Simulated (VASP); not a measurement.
Write the native input for VASP 6.6.1 that does the following.

```
Task                   : single point
Functional             : PBEsol
Potentials or basis    : VASP PAW PBE potentials, release 64 (Zn, Se)
Cutoff                 : 520 eV
k mesh                 : 9 × 9 × 9
Occupations            : gaussian, width 0.01 eV
Spin                   : non-collinear spin, zero start, spin-orbit coupling
Starting moments       : [[0.0, 0.0, 0.0], [0.0, 0.0, 0.0]] μB
Dipole correction      : no
Further INCAR settings : ALGO = Normal; EDIFF = 1e-06; NBANDS = 30
```

The structure of ZnSe (so) lies in POSCAR:

```
ZnSe
1.0
    0.0464510442      2.8497045980      2.8497045980
    2.8497045980      0.0464510442      2.8497045980
    2.8497045980      2.8497045980      0.0464510442
Zn Se
1 1
Direct
    0.0013767438      0.0013767438      0.0013767438
    0.2486232562      0.2486232562      0.2486232562
```

These files were run (other wordings do the same):

INCAR

```
SYSTEM = ZnSe
PREC     = Accurate       ! precision mode
ENCUT    = 520            ! plane-wave cutoff, eV
EDIFF    = 1E-6           ! SCF threshold, eV
ISMEAR   = 0              ! smearing method
SIGMA    = 0.01           ! smearing width, eV
LREAL    = .False.        ! projectors in reciprocal space
LASPH    = .True.         ! aspherical terms in the spheres
NELM     = 150            ! most SCF steps
ALGO     = Normal         ! electronic algorithm
ISIF     = 2              ! what is computed and relaxed
LWAVE    = .False.        ! write WAVECAR
LCHARG   = .False.        ! write CHGCAR
MAGMOM   = 0 0 0 0 0 0    ! initial moments
LORBIT   = 11             ! projections on sites
LSORBIT  = .True.         ! spin-orbit coupling
GGA_COMPAT= .False.      
LORBMOM  = .True.       
GGA      = PS             ! functional
NBANDS   = 30             ! bands
```

KPOINTS

```
regular mesh
0
Gamma
  9 9 9
  0 0 0
```

Potentials or basis: VASP PAW PBE potentials, release 64 (Zn, Se).

Run with:

```bash
$ cat potpaw_PBE.64/Zn/POTCAR potpaw_PBE.64/Se/POTCAR > POTCAR
$ mpirun -np 1 vasp_ncl > vasp.out
```

It gave:

```yaml
Pressure: -0.3 GPa
Net_moment: 0.00 μB per cell
Valence_electrons_inside_the_program's_atomic_spheres: Zn 10.78; Se 3.88
```

Caveat: the PAW data sets were made with another functional, which shifts forces and pressure a little.

Run time: 22 min on 1 thread of AMD EPYC 7571, on a shared host, peak memory 0.47 GiB.
